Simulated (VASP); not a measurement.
# Pt2Au in VASP: single point with PBE

Aim: the single point of Pt2Au with PBE.

Everything below comes from runs of VASP 6.6.1. Logs are shortened: lines on timing, memory, paths and dates and some standing lists are left out, and cuts for length are marked.

## Step 1: The cell of the first run

The cell holds a slab with vacuum, 3 atoms: a = 2.808 Å, b = 2.808 Å, c = 19.971 Å, α = 90.00°, β = 90.00°, γ = 90.00°.

## Step 2: Single point, PBE

Contents of INCAR:

```
  ALGO = Normal
  DIPOL = 0.5 0.5 0.500
  EDIFF = 1E-6
  ENCUT = 400
  GGA = PE
  GGA_COMPAT = False
  IDIPOL = 3
  ISIF = 2
  ISMEAR = -1
  LASPH = True
  LCHARG = False
  LDIPOL = True
  LREAL = False
  LWAVE = False
  NBANDS = 22
  NELM = 120
  NELMDL = -8
  PREC = Accurate
  SIGMA = 0.08
```

Contents of KPOINTS:

```
k-points
0
Gamma
  12 12 1
```

Contents of POSCAR:

```
Pt2Au
1.0
    2.8080030018      0.0000000000      0.0000000000
    0.0000000000      2.8080030018      0.0000000000
    0.0000000000      0.0000000000     19.9711000000
Au Pt
1 2
Direct
    0.0000000000      0.0000000000      0.4035726013
    0.5000000000      0.5000000000      0.4999999974
    0.0000000000      0.0000000000      0.5964274013
```

Potentials or basis: VASP PAW PBE potentials, release 64 (Au, Pt).

Started as:

```console
> cat potpaw_PBE.64/Au/POTCAR potpaw_PBE.64/Pt/POTCAR > POTCAR
> mpirun -np 1 vasp_std > vasp.out
```

OUTCAR:

```text
EDIFF = 1E-6
   ENCUT = 400
   GGA = PE
   ISIF = 2
   ISMEAR = -1
   LASPH = True
   LREAL = False
   NELM = 120
   NELMDL = -8
   PREC = Accurate

 ion  position               nearest neighbor table
   1  0.000  0.000  0.404-   2 2.77   2 2.77   2 2.77   2 2.77
   2  0.500  0.500  0.500-   1 2.77   1 2.77   1 2.77   1 2.77   3 2.77   3 2.77   3 2.77   3 2.77

   3  0.000  0.000  0.596-   2 2.77   2 2.77   2 2.77   2 2.77

  LATTYP: Found a simple tetragonal cell.
 ALAT       =     2.8080030018
 C/A-ratio  =     7.1122074966

  Lattice vectors:

 A1 = (   2.8080030018,   0.0000000000,   0.0000000000)
 A2 = (   0.0000000000,   2.8080030018,   0.0000000000)
 A3 = (   0.0000000000,   0.0000000000,  19.9711000000)

Analysis of symmetry for initial positions (statically):
=====================================================================
 Subroutine PRICEL returns:
 Original cell was already a primitive cell.

 Routine SETGRP: Setting up the symmetry group for a
 simple tetragonal supercell.

 Subroutine GETGRP returns: Found  8 space group operations
 (whereof  8 operations were pure point group operations)
 out of a pool of 16 trial point group operations.

The static configuration has the point symmetry C_4v.

Analysis of symmetry for dynamics (positions and initial velocities):
=====================================================================
 Subroutine PRICEL returns:
 Original cell was already a primitive cell.

 Routine SETGRP: Setting up the symmetry group for a
 simple tetragonal supercell.

 Subroutine GETGRP returns: Found  8 space group operations
 (whereof  8 operations were pure point group operations)
 out of a pool of 16 trial point group operations.

The dynamic configuration has the point symmetry C_4v.

 Subroutine INISYM returns: Found  8 space group operations
 (whereof  8 operations are pure point group operations),
 and found     1 'primitive' translations

----------------------------------------------------------------------------------------

                                     Primitive cell

  volume of cell :     157.4697

  direct lattice vectors                    reciprocal lattice vectors
     2.808003002  0.000000000  0.000000000     0.356124975  0.000000000  0.000000000
     0.000000000  2.808003002  0.000000000     0.000000000  0.356124975  0.000000000
     0.000000000  0.000000000 19.971100000     0.000000000  0.000000000  0.050072355

  length of vectors
     2.808003002  2.808003002 19.971100000     0.356124975  0.356124975  0.050072355

  position of ions in fractional coordinates (direct lattice)
     0.000000000  0.000000000  0.403572601
     0.500000000  0.500000000  0.499999997
     0.000000000  0.000000000  0.596427401

  ion indices of the primitive-cell ions
   primitive index   ion index
                 1           1
                 2           2
                 3           3

----------------------------------------------------------------------------------------

 KPOINTS: k-points

Automatic generation of k-mesh.
 Grid dimensions read from file:
 generate k-points for:   12   12    1

 Generating k-lattice:

  Cartesian coordinates                     Fractional coordinates (reciprocal lattice)
     0.029677081  0.000000000  0.000000000     0.083333333  0.000000000  0.000000000
     0.000000000  0.029677081  0.000000000     0.000000000  0.083333333  0.000000000
     0.000000000  0.000000000  0.050072355     0.000000000  0.000000000  1.000000000

  Length of vectors
     0.029677081  0.029677081  0.050072355

  Shift w.r.t. Gamma in fractional coordinates (k-lattice)
     0.000000000  0.000000000  0.000000000

 Subroutine IBZKPT returns following result:
 ===========================================

 Found     28 irreducible k-points:

 Following reciprocal coordinates:
            Coordinates               Weight
  0.000000  0.000000  0.000000      1.000000
  0.083333  0.000000  0.000000      4.000000
  0.166667  0.000000  0.000000      4.000000
  0.250000  0.000000  0.000000      4.000000
  0.333333  0.000000  0.000000      4.000000
  0.416667  0.000000  0.000000      4.000000
[... 16 lines left out ...]
  0.333333  0.333333  0.000000      4.000000
  0.416667  0.333333  0.000000      8.000000
 [... further k-points ...]
   k-points           NKPTS =     28   k-points in BZ     NKDIM =     28   number of bands    NBANDS=     22
   number of dos      NEDOS =    301   number of ions     NIONS =      3
   total plane-waves  NPLWV =  45360
   dimension x,y,z NGX =    18 NGY =   18 NGZ =  140
   dimension x,y,z NGXF=    36 NGYF=   36 NGZF=  280
   ions per type =               1   2
   NGX,Y,Z   is equivalent  to a cutoff of  10.66, 10.66, 11.65 a.u.
   NGXF,Y,Z  is equivalent  to a cutoff of  21.31, 21.31, 23.31 a.u.
 SYSTEM =  unknown system
   PREC   = accura    normal or accurate (medium, high low for compatibility)
   ISTART =      0    job   : 0-new  1-cont  2-samecut
   ICHARG =      2    charge: 1-file 2-atom 10-const
   ISPIN  =      1    spin polarized calculation?
   LNONCOLLINEAR =      F non collinear calculations
   LSORBIT =      F    spin-orbit coupling
   LASPH  =      T    aspherical Exc in radial PAW
   ENCUT  =  400.0 eV  29.40 Ry    5.42 a.u.   4.58  4.58 32.57*2*pi/ulx,y,z
   NELM   =    120;   NELMIN=  2; NELMDL= -8     # of ELM steps
   EDIFF  = 0.1E-05   stopping-criterion for ELM
   LREAL  =      F    real-space projection
   EDIFFG = 0.1E-04   stopping-criterion for IOM
   NSW    =      0    number of steps for IOM
   IBRION =     -1    ionic relax: 0-MD 1-quasi-New 2-CG
   NFREE  =      0    steps in history (QN), initial steepest desc. (CG)
   ISIF   =      2    stress and relaxation
   ISYM   =      2    0-nonsym 1-usesym 2-fastsym
   POTIM  = 0.5000    time-step for ionic-motion
   TEBEG  =    0.0;   TEEND  =   0.0 temperature during run
   PSTRESS=    0.0 pullay stress
   NELECT =      31.0000    total number of electrons
   NUPDOWN=      -1.0000    fix difference up-down
   EMIN   =  10.00;   EMAX   =-10.00  energy-range for DOS
   EFERMI =   0.00;   METHOD = LEGACY
   ISMEAR =    -1;   SIGMA  =   0.08  broadening in eV -4-tet -1-fermi 0-gaus
   EFERMI_NEDOS =   21; number of points for ismear=-14 and -15
   IALGO  =     38    algorithm
   IMIX   =      4    mixing-type and parameters
     AMIX     =   0.40;   BMIX     =  1.00
     AMIX_MAG =   1.60;   BMIX_MAG =  1.00
  volume/ion in A,a.u.               =      52.49       354.22
  Fermi-wavevector in a.u.,A,eV,Ry     =   0.952349  1.799680 12.340070  0.906970
  Thomas-Fermi vector in A             =   2.080904
   LORBIT       =      0    0 simple, 1 ext, 2 COOP (PROOUT), +10 PAW based schemes
   GGA     = PE    functional components
   LHFCALC =     F    Hartree Fock is set to
   AEXX    =    0.0000 exact exchange contribution
   IVDW    =     0    specifies the selected vdW correction
   LEPSILON=     F    determine dielectric tensor
   LRPA    =     F    only Hartree local field effects (RPA)
 non-spin polarized calculation
  energy-cutoff  :      400.00
  volume of cell :      157.47
 maximum number of plane-waves:      2917
   NGX =  9   NGY =  9   NGZ = 65

 dipolmoment           0.000000      0.000000     -0.173844 electrons x Angstroem

 number of electron      30.9999994 magnetization

 dipolmoment           0.000000      0.000000      0.023538 electrons x Angstroem

 Free energy of the ion-electron system (eV)
  ---------------------------------------------------
  ext. energy  EPLUGINS =         0.00000000
  ---------------------------------------------------
  free energy    TOTEN  =       -13.91045618 eV

  energy without entropy =      -13.81617060  energy(sigma->0) =      -13.86331339

 E-fermi :  -0.7449     XC(G=0):  -4.8742

 val. band max:       -0.7510405913   @ k =   0.0000   0.0000   0.0000
 cond. band min:      -0.7153384015   @ k =   0.1667   0.0833   0.0000
 fundamental gap:      0.0357021898
 Fermi energy:        -0.7448849065

 k-point     1 :       0.0000    0.0000    0.0000
  band No.  band energies     occupation
      1      -9.6312      2.00000
      2      -7.4168      2.00000
      3      -6.8983      2.00000
      4      -6.8452      2.00000
      5      -5.7646      2.00000
      6      -4.4773      2.00000
[... 14 lines left out ...]
     21       5.0316      0.00000
     22       5.5153      0.00000

 k-point     2 :       0.0833    0.0000    0.0000
  band No.  band energies     occupation
      1      -9.4652      2.00000
      2      -7.2848      2.00000
      3      -6.7863      2.00000
      4      -6.7252      2.00000
      5      -5.6831      2.00000
      6      -4.4700      2.00000
[... 14 lines left out ...]
     21       5.1855      0.00000
     22       5.6374      0.00000

 k-point     3 :       0.1667    0.0000    0.0000
  band No.  band energies     occupation
      1      -9.0024      2.00000
      2      -7.0458      2.00000
      3      -6.5455      2.00000
      4      -6.3071      2.00000
      5      -5.3454      2.00000
      6      -4.6174      2.00000
[... 14 lines left out ...]
     21       5.6450      0.00000
     22       5.9918      0.00000
[... 476 lines left out ...]
 k-point    23 :       0.3333    0.3333    0.0000
  band No.  band energies     occupation
      1      -6.5992      2.00000
      2      -6.1345      2.00000
      3      -6.0890      2.00000
      4      -6.0407      2.00000
      5      -5.0699      2.00000
      6      -4.6800      2.00000
[... 14 lines left out ...]
     21       7.9574      0.00000
     22       8.8515      0.00000

 k-point    24 :       0.4167    0.3333    0.0000
  band No.  band energies     occupation
      1      -6.5956      2.00000
      2      -6.3951      2.00000
      3      -6.3089      2.00000
      4      -6.1858      2.00000
      5      -5.1933      2.00000
      6      -4.8577      2.00000
[... 14 lines left out ...]
     21       8.2054      0.00000
     22       8.5726      0.00000

 [... further k-points ...]

------------------------ aborting loop because EDIFF is reached ----------------------------------------

 vacuum level on the upper side and lower side of the slab       (xc-potential included)         0.032        -0.486

  FORCE on cell =-STRESS in cart. coord.  units (eV):
  Direction    XX          YY          ZZ          XY          YZ          ZX
  --------------------------------------------------------------------------------------
  -------------------------------------------------------------------------------------
  Total       -0.4364260     -0.4364260      2.2701702      0.0000000      0.0000000      0.0000000
  in kB       -4.4404204     -4.4404204     23.0978674      0.0000000      0.0000000      0.0000000
  external PRESSURE =       4.7390089 kB  Pullay stress =       0.0000000 kB

 VOLUME and BASIS-vectors are now :
 -----------------------------------------------------------------------------
  energy-cutoff  :      400.00
  volume of cell :      157.47
      direct lattice vectors                 reciprocal lattice vectors
     2.808003002  0.000000000  0.000000000     0.356124975  0.000000000  0.000000000
     0.000000000  2.808003002  0.000000000     0.000000000  0.356124975  0.000000000
     0.000000000  0.000000000 19.971100000     0.000000000  0.000000000  0.050072355

 POSITION                                       TOTAL-FORCE (eV/Angst)
 -----------------------------------------------------------------------------------
      0.00000      0.00000      8.05979         0.000000      0.000000     -1.094307
      1.40400      1.40400      9.98555         0.000000     -0.000000      0.988263
      0.00000      0.00000     11.91131         0.000000      0.000000      0.106044
 -----------------------------------------------------------------------------------
    total drift:                                0.000000      0.000000     -0.000095

  FREE ENERGIE OF THE ION-ELECTRON SYSTEM (eV)
  ---------------------------------------------------
  free  energy   TOTEN  =       -13.9104561820 eV

  energy  without entropy=      -13.8161705985  energy(sigma->0) =      -13.86331339

 vacuum level on the upper side and lower side of the slab         4.797         4.258
```

Wall time 2.6 min (1 thread of Intel Xeon (Emerald Rapids), shared host); peak memory 0.23 GiB.

What came out:

```
Free energy            : -13.9105 eV
Largest force          : 1.094 eV/Å
Band gap on the k mesh : zero (an odd number of electrons rules out a gap without spin polarisation)
```

Forces on the atoms (eV/Å):
```
Au   0.000  0.000 -1.094
Pt   0.000  0.000  0.988
Pt   0.000  0.000  0.106
```

Levels at points of the mesh, in eV from the Fermi level:
```tsv
k point	band 13	band 14	band 15	band 16	band 17	band 18	band 19	band 20
(0.00, 0.00, 0.00)	-1.65	-0.85	-0.30	-0.01	-0.01	0.07	2.01	5.08
(0.50, 0.00, 0.00)	-1.00	-0.33	-0.11	0.64	1.28	1.87	3.31	4.32
(0.50, 0.50, 0.00)	-0.39	0.58	0.95	3.47	3.47	6.67	7.19	7.19
```

Caveat: spin-orbit coupling is left out, which moves the levels of the heavy elements.

The gap in the log of VASP goes by the Fermi energy; the results here count the filled bands.